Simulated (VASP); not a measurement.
Write the native input for VASP 6.6.1 that does the following.

- Task: single point
- Functional: PBE
- Potentials or basis: VASP PAW PBE potentials, release 64 (Nb_sv)
- Cutoff: 520 eV
- k mesh: 16 × 16 × 16
- Occupations: fermi-dirac, width 0.08 eV
- Spin: non-collinear spin, zero start, spin-orbit coupling
- Starting moments: [[0.0, 0.0, 0.0]] μB
- Dipole correction: no
- Further INCAR settings: ALGO = Normal; EDIFF = 1e-06; NBANDS = 24

The structure of Nb lies in POSCAR:

```
Nb
1.0
   -1.6549121188      1.6549121188      1.6549121188
    1.6549121188     -1.6549121188      1.6549121188
    1.6549121188      1.6549121188     -1.6549121188
Nb
1
Direct
    0.0000000000      0.0000000000      0.0000000000
```

These files were run (other wordings do the same):

INCAR

```
PREC = Accurate
ENCUT = 520
EDIFF = 1E-6
ISMEAR = -1
SIGMA = 0.08
LREAL = False
LASPH = True
NELM = 150
ALGO = Normal
ISIF = 2
LWAVE = False
LCHARG = True
MAGMOM = 0 0 0
LORBIT = 11
LSORBIT = True
GGA_COMPAT = False
LORBMOM = True
LMAXMIX = 4
GGA = PE
LVHAR = True
NBANDS = 24
```

KPOINTS

```
Automatic mesh
0
Gamma
  16 16 16
```

Potentials or basis: VASP PAW PBE potentials, release 64 (Nb_sv).

The run is started by

```sh
$ cat potpaw_PBE.64/Nb_sv/POTCAR > POTCAR
$ mpirun -np 1 vasp_ncl > vasp.out
```

It gave:

```yaml
Pressure: -0.3 GPa
Net_moment: 0.00 μB per cell
Valence_electrons_inside_the_program's_atomic_spheres: Nb 10.72
```

It took 54 s on 1 thread of Intel(R) Xeon(R) 6975P-C (Granite Rapids), with other jobs on the host, peak memory 0.24 GiB.
